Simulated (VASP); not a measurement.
# SiO2 in VASP: a series of runs

SiO2 is run at these levels: PBE; tasks: relaxation of cell and atoms.

Everything below comes from runs of VASP 6.6.1. Logs are shortened: lines on timing, memory, paths and dates and some standing lists are left out, and cuts for length are marked.

## 1. The cell of the first run

The typed cell holds 12 atoms: a = 5.590 Å, b = 5.574 Å, c = 6.868 Å, α = 113.14°, β = 113.54°, γ = 90.72°.

## 2. Relaxation of cell and atoms, PBE

The input, INCAR:

```
SYSTEM = SiO2
  PREC = Accurate
  ENCUT = 600
  EDIFF = 1E-7
  ISMEAR = 0
  SIGMA = 0.1
  LREAL = .False.
  LASPH = .True.
  NELM = 80
  ALGO = Normal
  ISIF = 3
  LWAVE = .False.
  LCHARG = .False.
  GGA = PE
  IBRION = 2
  NSW = 80
  EDIFFG = -0.025
  LUSENCCL = .False.
```

The input, KPOINTS:

```
regular mesh
0
Gamma
  4 4 4
  0 0 0
```

The input, POSCAR:

```
SiO2
1.0
    5.5898866211     -0.0350184120      0.0087358035
   -0.0350184120      5.5733665871      0.0264685524
   -2.7687389055     -2.7428285621      5.6553076972
Si O
4 8
Direct
    0.9804212001      0.3804571857      0.2527950935
    0.1422767460      0.7404151575      0.7580337805
    0.6226259856      0.0031248250      0.7596346931
    0.2686327543      0.8654016413      0.2464633328
    0.9549515071      0.4718147829      0.5025514624
    0.7142744407      0.2769940588     -0.0090660153
    0.1158129658      0.1219139373      0.2311573834
    0.1384592842      0.6294421656      0.2714081739
    0.8728260891      0.8727698749      0.7540524157
    0.3809099664      0.8758595009      0.7263015816
    0.2756446688      0.7201796674      1.0016589697
    0.5331643920      0.0416272026      0.5050091287
```

Potentials or basis: VASP PAW PBE potentials, release 64 (Si, O).

Launch:

```sh
$ cat potpaw_PBE.64/Si/POTCAR potpaw_PBE.64/O/POTCAR > POTCAR
$ mpirun -np 1 vasp_std > vasp.out
```

OUTCAR:

```text
SYSTEM = SiO2
   PREC = Accurate
   ENCUT = 600
   EDIFF = 1E-7
   ISMEAR = 0
   LREAL = .False.
   LASPH = .True.
   NELM = 80
   ISIF = 3
   GGA = PE
   IBRION = 2
   NSW = 80
   EDIFFG = -0.025

 ion  position               nearest neighbor table
   1  0.980  0.380  0.253-   8 1.57   7 1.62   5 1.65   6 1.68   3 2.96   2 2.98
   2  0.142  0.740  0.758-  11 1.59  10 1.65   9 1.68   5 1.69   4 2.91   1 2.98   3 3.04
   3  0.623  0.003  0.760-  10 1.41   9 1.59   6 1.59  12 1.72   1 2.96   4 3.03   2 3.04
   4  0.269  0.865  0.246-  11 1.57   8 1.59  12 1.67   7 1.69   2 2.91   3 3.03
   5  0.955  0.472  0.503-   1 1.65   2 1.69
   6  0.714  0.277  0.991-   3 1.59   1 1.68
   7  0.116  0.122  0.231-   1 1.62   4 1.69
   8  0.138  0.629  0.271-   1 1.57   4 1.59
   9  0.873  0.873  0.754-   3 1.59   2 1.68
  10  0.381  0.876  0.726-   3 1.41   2 1.65
  11  0.276  0.720  0.002-   4 1.57   2 1.59
  12  0.533  0.042  0.505-   4 1.67   3 1.72

  LATTYP: Found a triclinic cell.
 ALAT       =     5.5735394488
 B/A-ratio  =     1.4073958386
 C/A-ratio  =     1.2450656124
 COS(alpha) =     0.0055484753
 COS(beta)  =     0.4143066401
 COS(gamma) =     0.7015959776

  Lattice vectors:

 A1 = (   0.0350184120,  -5.5733665871,  -0.0264685524)
 A2 = (  -5.5548682091,  -5.5383481751,  -0.0352043559)
 A3 = (   2.8037573175,  -2.8305380250,  -5.6817762496)

Analysis of symmetry for initial positions (statically):
=====================================================================
 Subroutine PRICEL returns:
 Original cell was already a primitive cell.

 Routine SETGRP: Setting up the symmetry group for a
 triclinic supercell.

 Subroutine GETGRP returns: Found  1 space group operations
 (whereof  1 operations were pure point group operations)
 out of a pool of  2 trial point group operations.

The static configuration has the point symmetry C_1 .

Analysis of symmetry for dynamics (positions and initial velocities):
=====================================================================
 Subroutine PRICEL returns:
 Original cell was already a primitive cell.

 Routine SETGRP: Setting up the symmetry group for a
 triclinic supercell.

 Subroutine GETGRP returns: Found  1 space group operations
 (whereof  1 operations were pure point group operations)
 out of a pool of  2 trial point group operations.

The dynamic configuration has the point symmetry C_1 .

 Subroutine INISYM returns: Found  1 space group operations
 (whereof  1 operations are pure point group operations),
 and found     1 'primitive' translations

----------------------------------------------------------------------------------------

                                     Primitive cell

  volume of cell :     176.7253

  direct lattice vectors                    reciprocal lattice vectors
     5.589886621 -0.035018412  0.008735804     0.178761619  0.000705928  0.087860912
    -0.035018412  5.573366587  0.026468552     0.000985026  0.179016333  0.087305310
    -2.768738905 -2.742828562  5.655307697    -0.000280745 -0.000838941  0.176280703

  length of vectors
     5.590003134  5.573539449  6.868153231     0.199187737  0.199173379  0.176282923

  position of ions in fractional coordinates (direct lattice)
     0.980421200  0.380457186  0.252795093
     0.142276746  0.740415158  0.758033780
     0.622625986  0.003124825  0.759634693
     0.268632754  0.865401641  0.246463333
     0.954951507  0.471814783  0.502551462
     0.714274441  0.276994059  0.990933985
     0.115812966  0.121913937  0.231157383
     0.138459284  0.629442166  0.271408174
     0.872826089  0.872769875  0.754052416
     0.380909966  0.875859501  0.726301582
     0.275644669  0.720179667  0.001658970
     0.533164392  0.041627203  0.505009129

  ion indices of the primitive-cell ions
   primitive index   ion index
                 1           1
                 2           2
                 3           3
                 4           4
                 5           5
                 6           6
                 7           7
                 8           8
                 9           9
                10          10
                11          11
                12          12

----------------------------------------------------------------------------------------

 KPOINTS: regular mesh

Automatic generation of k-mesh.
 Grid dimensions read from file:
 generate k-points for:    4    4    4

 Generating k-lattice:

  Cartesian coordinates                     Fractional coordinates (reciprocal lattice)
     0.044690405  0.000176482  0.021965228     0.250000000 -0.000000000 -0.000000000
     0.000246257  0.044754083  0.021826328     0.000000000  0.250000000  0.000000000
    -0.000070186 -0.000209735  0.044070176     0.000000000 -0.000000000  0.250000000

  Length of vectors
     0.049796934  0.049793345  0.044070731

  Shift w.r.t. Gamma in fractional coordinates (k-lattice)
     0.000000000  0.000000000  0.000000000

 Subroutine IBZKPT returns following result:
 ===========================================

 Found     36 irreducible k-points:

 Following reciprocal coordinates:
            Coordinates               Weight
  0.000000  0.000000  0.000000      1.000000
  0.250000  0.000000  0.000000      2.000000
  0.500000  0.000000  0.000000      1.000000
  0.000000  0.250000  0.000000      2.000000
  0.250000  0.250000  0.000000      2.000000
  0.500000  0.250000  0.000000      2.000000
[... 16 lines left out ...]
  0.000000 -0.250000  0.250000      2.000000
  0.250000 -0.250000  0.250000      2.000000
 [... further k-points ...]
   k-points           NKPTS =     36   k-points in BZ     NKDIM =     36   number of bands    NBANDS=     39
   number of dos      NEDOS =    301   number of ions     NIONS =     12
   total plane-waves  NPLWV = 129024
   dimension x,y,z NGX =    48 NGY =   48 NGZ =   56
   dimension x,y,z NGXF=    96 NGYF=   96 NGZF=  112
   ions per type =               4   8
   NGX,Y,Z   is equivalent  to a cutoff of  14.28, 14.32, 13.55 a.u.
   NGXF,Y,Z  is equivalent  to a cutoff of  28.55, 28.63, 27.11 a.u.
 SYSTEM =  SiO2
   PREC   = accura    normal or accurate (medium, high low for compatibility)
   ISTART =      0    job   : 0-new  1-cont  2-samecut
   ICHARG =      2    charge: 1-file 2-atom 10-const
   ISPIN  =      1    spin polarized calculation?
   LNONCOLLINEAR =      F non collinear calculations
   LSORBIT =      F    spin-orbit coupling
   LASPH  =      T    aspherical Exc in radial PAW
   ENCUT  =  600.0 eV  44.10 Ry    6.64 a.u.  11.16 11.13 13.72*2*pi/ulx,y,z
   NELM   =     80;   NELMIN=  2; NELMDL= -5     # of ELM steps
   EDIFF  = 0.1E-06   stopping-criterion for ELM
   LREAL  =      F    real-space projection
   EDIFFG = -.3E-01   stopping-criterion for IOM
   NSW    =     80    number of steps for IOM
   IBRION =      2    ionic relax: 0-MD 1-quasi-New 2-CG
   NFREE  =      1    steps in history (QN), initial steepest desc. (CG)
   ISIF   =      3    stress and relaxation
   ISYM   =      2    0-nonsym 1-usesym 2-fastsym
   POTIM  = 0.5000    time-step for ionic-motion
   TEBEG  =    0.0;   TEEND  =   0.0 temperature during run
   PSTRESS=    0.0 pullay stress
   NELECT =      64.0000    total number of electrons
   NUPDOWN=      -1.0000    fix difference up-down
   EMIN   =  10.00;   EMAX   =-10.00  energy-range for DOS
   EFERMI =   0.00;   METHOD = LEGACY
   ISMEAR =     0;   SIGMA  =   0.10  broadening in eV -4-tet -1-fermi 0-gaus
   EFERMI_NEDOS =   21; number of points for ismear=-14 and -15
   IALGO  =     38    algorithm
   IMIX   =      4    mixing-type and parameters
     AMIX     =   0.40;   BMIX     =  1.00
     AMIX_MAG =   1.60;   BMIX_MAG =  1.00
  volume/ion in A,a.u.               =      14.73        99.38
  Fermi-wavevector in a.u.,A,eV,Ry     =   1.166904  2.205129 18.526586  1.361666
  Thomas-Fermi vector in A             =   2.303411
   LORBIT       =      0    0 simple, 1 ext, 2 COOP (PROOUT), +10 PAW based schemes
   GGA     = PE    functional components
   LHFCALC =     F    Hartree Fock is set to
   AEXX    =    0.0000 exact exchange contribution
   IVDW    =     0    specifies the selected vdW correction
   LEPSILON=     F    determine dielectric tensor
   LRPA    =     F    only Hartree local field effects (RPA)
 conjugate gradient relaxation of ions
 non-spin polarized calculation
 Gauss-broadening in eV      SIGMA  =   0.10
  energy-cutoff  :      600.00
  volume of cell :      176.73
 maximum number of plane-waves:      5916
 NGX is ok and might be reduce to    48
   NGX = 23   NGY = 23   NGZ = 27

--------------------------------------- Ionic step        1  -------------------------------------------

 number of electron      64.0000002 magnetization

 Free energy of the ion-electron system (eV)
  ---------------------------------------------------
  ext. energy  EPLUGINS =         0.00000000
  ---------------------------------------------------
  free energy    TOTEN  =       -91.26850576 eV

  energy without entropy =      -91.26850576  energy(sigma->0) =      -91.26850576

------------------------ aborting loop because EDIFF is reached ----------------------------------------

  FORCE on cell =-STRESS in cart. coord.  units (eV):
  Direction    XX          YY          ZZ          XY          YZ          ZX
  --------------------------------------------------------------------------------------
  -------------------------------------------------------------------------------------
  Total       14.2632759      7.3469991      1.7817489      8.4987532      1.6494158     -0.9595476
  in kB      129.3097067     66.6072998     16.1531915     77.0490101     14.9534700     -8.6991808
  external PRESSURE =      70.6900660 kB  Pullay stress =       0.0000000 kB
[... 119 lines left out ...]
  FREE ENERGIE OF THE ION-ELECTRON SYSTEM (eV)
  ---------------------------------------------------
  free  energy   TOTEN  =       -92.3202289580 eV

  energy  without entropy=      -92.3202289580  energy(sigma->0) =      -92.32022896

[... ionic steps 4 to 27 ...]

--------------------------------------- Ionic step       28  -------------------------------------------

 number of electron      63.9999990 magnetization

------------------------ aborting loop because EDIFF is reached ----------------------------------------

  FORCE on cell =-STRESS in cart. coord.  units (eV):
  Direction    XX          YY          ZZ          XY          YZ          ZX
  --------------------------------------------------------------------------------------
  -------------------------------------------------------------------------------------
  Total        0.0376147     -0.0397934      0.1231585      0.0428333      0.0118247      0.0043241
  in kB        0.3312389     -0.3504248      1.0845467      0.3771944      0.1041292      0.0380782
  external PRESSURE =       0.3551203 kB  Pullay stress =       0.0000000 kB
[... 77 lines left out ...]
  energy  without entropy=      -93.2107594388  energy(sigma->0) =      -93.21075944

--------------------------------------- Ionic step       30  -------------------------------------------

 number of electron      63.9999990 magnetization

 Free energy of the ion-electron system (eV)
  ---------------------------------------------------
  ext. energy  EPLUGINS =         0.00000000
  ---------------------------------------------------
  free energy    TOTEN  =       -93.21076110 eV

  energy without entropy =      -93.21076110  energy(sigma->0) =      -93.21076110

 E-fermi :   0.5403     XC(G=0):  -8.1208

 val. band max:        0.0929982136   @ k =   0.0000   0.0000   0.0000
 cond. band min:       4.9346178712   @ k =   0.0000   0.0000   0.0000
 fundamental gap:      4.8416196576
 Fermi energy:         0.5403295915

 k-point     1 :       0.0000    0.0000    0.0000
  band No.  band energies     occupation
      1     -19.5726      2.00000
      2     -18.2755      2.00000
      3     -18.0532      2.00000
      4     -18.0523      2.00000
      5     -17.7727      2.00000
      6     -17.6402      2.00000
[... 997 lines left out ...]
     38       9.0917      0.00000
     39       9.1969      0.00000

 [... further k-points ...]

------------------------ aborting loop because EDIFF is reached ----------------------------------------

  FORCE on cell =-STRESS in cart. coord.  units (eV):
  Direction    XX          YY          ZZ          XY          YZ          ZX
  --------------------------------------------------------------------------------------
  -------------------------------------------------------------------------------------
  Total        0.0271242     -0.0401172      0.0381404      0.0066861      0.0250097      0.0066133
  in kB        0.2387683     -0.3531430      0.3357413      0.0588559      0.2201553      0.0582152
  external PRESSURE =       0.0737888 kB  Pullay stress =       0.0000000 kB
[... 27 lines left out ...]
  FREE ENERGIE OF THE ION-ELECTRON SYSTEM (eV)
  ---------------------------------------------------
  free  energy   TOTEN  =       -93.2107610950 eV

  energy  without entropy=      -93.2107610950  energy(sigma->0) =      -93.21076110

 reached required accuracy - stopping structural energy minimisation
```

Run time: 25 min. Hardware: 1 × NVIDIA H100 80GB with 1 thread of AMD EPYC 7R13 (Zen 3), shared host; peak memory 1.5 GiB.

What came out:

* Free energy: -93.2108 eV
* Relaxed volume: 15.17 Å³/atom
* Relaxed cell: a = 5.669 Å, b = 5.675 Å, c = 6.934 Å, α = 114.13°, β = 114.10°, γ = 90.10°
* Space group after relaxing (to 0.1 Å): I4_122 (No. 98)
* Pressure after relaxing: 0.0 GPa
* Largest force after relaxing: 0.025 eV/Å
* Band gap on the k mesh: 4.84 eV

Forces in eV/Å, atoms in the order of the input:
```
Si  -0.020  0.009 -0.004
Si   0.008  0.002 -0.001
Si  -0.005  0.013 -0.001
Si   0.011  0.009 -0.010
O    0.004  0.008 -0.006
O    0.003 -0.001  0.002
O    0.007 -0.024 -0.003
O   -0.001 -0.004 -0.004
O    0.008  0.002  0.010
O   -0.013 -0.006  0.006
O    0.003  0.001  0.000
O   -0.004 -0.008  0.012
```

Final structure:
```cif
data_structure
_symmetry_space_group_name_H-M 'P 1'
_symmetry_Int_Tables_number 1
_cell_length_a 5.6692
_cell_length_b 5.6753
_cell_length_c 6.9340
_cell_angle_alpha 114.131
_cell_angle_beta 114.099
_cell_angle_gamma 90.098
_cell_volume 182.01
loop_
_atom_site_label
_atom_site_type_symbol
_atom_site_fract_x
_atom_site_fract_y
_atom_site_fract_z
_atom_site_occupancy
Si1 Si 0.98640 0.37445 0.25027 1
Si2 Si 0.12485 0.73639 0.74989 1
Si3 Si 0.62527 0.01433 0.74981 1
Si4 Si 0.26355 0.87489 0.25021 1
O1 O 0.96758 0.46728 0.50024 1
O2 O 0.71814 0.28272 0.00002 1
O3 O 0.11443 0.11487 0.23215 1
O4 O 0.13562 0.63294 0.26844 1
O5 O 0.88368 0.88419 0.76664 1
O6 O 0.36655 0.86628 0.73238 1
O7 O 0.28161 0.71805 0.99993 1
O8 O 0.53231 0.03362 0.50002 1
```

## 3. Relaxation of cell and atoms, PBE

This run uses another cell than the first one, of 14.19 Å³/atom.

The input, INCAR:

```
PREC = Accurate
ENCUT = 600
EDIFF = 1E-7
ISMEAR = 0
SIGMA = 0.02
LREAL = F
LASPH = T
NELM = 60
ALGO = Normal
ISIF = 3
LWAVE = F
LCHARG = F
GGA = PE
IBRION = 2
NSW = 100
EDIFFG = -0.01
LUSENCCL = F
```

The input, KPOINTS:

```
regular mesh
0
Gamma
  6 6 4
```

The input, POSCAR:

```
SiO2
1.0
    3.9590012462     -3.8283457865      0.0000000000
    3.9590012462      3.8283457865      0.0000000000
   -3.8788401923      0.0000000000      5.6170347553
Si O
4 8
Direct
    0.7529252602      0.6469150138      0.7441068475
    0.3530849862      0.2470747398      0.2558931525
    0.8591692997      0.9660898680      0.2519490004
    0.0339101320      0.1408307003      0.7480509996
    0.4730110245      0.5269889755      0.5000000000
    0.7399406958      0.6995200099      0.9945901897
    0.8397150708      0.9380577645      0.7622784561
    0.9481244686      0.4168044431      0.7186431136
    0.0619422355      0.1602849292      0.2377215439
    0.5831955569      0.0518755314      0.2813568864
    0.3004799901      0.2600593042      0.0054098103
    0.0572604593      0.9427395407      0.5000000000
```

Potentials or basis: VASP PAW PBE potentials, release 64 (Si, O).

Launch:

```sh
$ cat potpaw_PBE.64/Si/POTCAR potpaw_PBE.64/O/POTCAR > POTCAR
$ mpirun -np 1 vasp_std > vasp.out
```

Run time: 63 min. Hardware: 1 × NVIDIA H100 80GB with 1 thread of AMD EPYC 7R13 (Zen 3), shared host; peak memory 1.6 GiB.

It converged, with:

* Free energy: -93.3300 eV
* Relaxed volume: 13.97 Å³/atom
* Relaxed cell: a = 5.468 Å, b = 5.468 Å, c = 6.802 Å, α = 114.02°, β = 114.02°, γ = 87.81°
* Space group after relaxing (to 0.1 Å): C2 (No. 5)
* Energy gained by relaxing: 0.4 meV/atom
* Ionic steps: 34
* Pressure after relaxing: 0.0 GPa
* Largest force after relaxing: 0.005 eV/Å
* Band gap on the k mesh: 5.01 eV

Forces on the atoms (eV/Å):
```
Si  -0.001  0.001 -0.001
Si   0.001  0.001  0.001
Si  -0.002 -0.003  0.000
Si   0.002 -0.003  0.000
O    0.000 -0.002  0.000
O    0.005  0.001  0.002
O    0.001 -0.001 -0.004
O    0.000  0.001  0.002
O   -0.001 -0.001  0.004
O    0.000  0.001 -0.002
O   -0.005  0.001 -0.002
O    0.000  0.005  0.000
```

The path:
```csv
step,energy change (eV),largest force (eV/Å),pressure (GPa),volume (Å³)
1,0.0000,0.1626,-0.08,170.27
2,0.0029,0.3442,0.05,170.10
3,-0.0009,0.0531,-0.04,170.21
4,-0.0013,0.0425,-0.05,170.12
5,-0.0014,0.0760,-0.06,170.04
6,-0.0016,0.0611,-0.07,169.99
7,-0.0020,0.0500,-0.09,169.84
8,-0.0020,0.0463,-0.10,169.78
9,-0.0022,0.0422,-0.07,169.69
10,-0.0025,0.0655,0.01,169.43
11,-0.0026,0.0571,0.02,169.36
12,-0.0030,0.0373,0.05,169.14
13,-0.0027,0.1227,0.10,168.71
14,-0.0030,0.0497,0.06,169.03
15,-0.0032,0.0367,0.02,168.96
16,-0.0033,0.0340,-0.06,168.82
17,-0.0035,0.0308,-0.03,168.72
18,-0.0036,0.0442,0.03,168.48
19,-0.0038,0.0238,0.05,168.41
20,-0.0038,0.0303,0.06,168.32
21,-0.0039,0.0243,0.02,168.31
22,-0.0040,0.0401,-0.09,168.30
23,-0.0041,0.0320,-0.09,168.26
24,-0.0043,0.0235,-0.09,168.14
25,-0.0042,0.0766,-0.08,167.91
26,-0.0043,0.0399,-0.09,168.06
27,-0.0045,0.0253,-0.02,167.93
28,-0.0045,0.0216,0.04,167.83
29,-0.0046,0.0198,0.03,167.80
30,-0.0046,0.0297,0.02,167.74
31,-0.0047,0.0131,0.00,167.73
32,-0.0047,0.0125,-0.03,167.71
33,-0.0047,0.0112,-0.02,167.72
34,-0.0047,0.0052,-0.01,167.70
```

Final structure:
```cif
data_structure
_symmetry_space_group_name_H-M 'P 1'
_symmetry_Int_Tables_number 1
_cell_length_a 5.4684
_cell_length_b 5.4684
_cell_length_c 6.8018
_cell_angle_alpha 114.021
_cell_angle_beta 114.021
_cell_angle_gamma 87.811
_cell_volume 167.70
loop_
_atom_site_label
_atom_site_type_symbol
_atom_site_fract_x
_atom_site_fract_y
_atom_site_fract_z
_atom_site_occupancy
Si1 Si 0.75269 0.64878 0.74336 1
Si2 Si 0.35122 0.24731 0.25664 1
Si3 Si 0.85829 0.96274 0.25219 1
Si4 Si 0.03726 0.14171 0.74781 1
O1 O 0.47168 0.52832 0.50000 1
O2 O 0.74067 0.69638 0.99403 1
O3 O 0.83654 0.94349 0.76328 1
O4 O 0.95262 0.41931 0.71577 1
O5 O 0.05651 0.16346 0.23672 1
O6 O 0.58069 0.04738 0.28423 1
O7 O 0.30362 0.25933 0.00597 1
O8 O 0.06097 0.93903 0.50000 1
```

Levels at points of the mesh, in eV from the valence-band top:
| k point | band 29 | band 30 | band 31 | band 32 | band 33 | band 34 | band 35 | band 36 |
| --- | --- | --- | --- | --- | --- | --- | --- | --- |
| (0.00, 0.00, 0.00) | -0.74 | -0.60 | -0.20 | 0.00 | 5.01 | 7.74 | 8.04 | 8.85 |
| (0.50, 0.00, 0.00) | -0.65 | -0.47 | -0.31 | -0.16 | 6.76 | 7.45 | 8.14 | 8.73 |
| (0.50, 0.50, 0.00) | -1.02 | -0.92 | -0.36 | -0.01 | 7.13 | 8.49 | 8.61 | 8.66 |
| (0.00, 0.00, 0.50) | -0.91 | -0.54 | -0.39 | -0.33 | 6.72 | 6.80 | 8.08 | 8.59 |
| (0.50, 0.00, 0.50) | -0.54 | -0.47 | -0.40 | -0.37 | 6.84 | 7.34 | 8.07 | 8.60 |
| (0.50, 0.50, 0.50) | -0.90 | -0.87 | -0.38 | -0.10 | 6.98 | 8.29 | 8.30 | 8.88 |

A k mesh can miss the band edges.
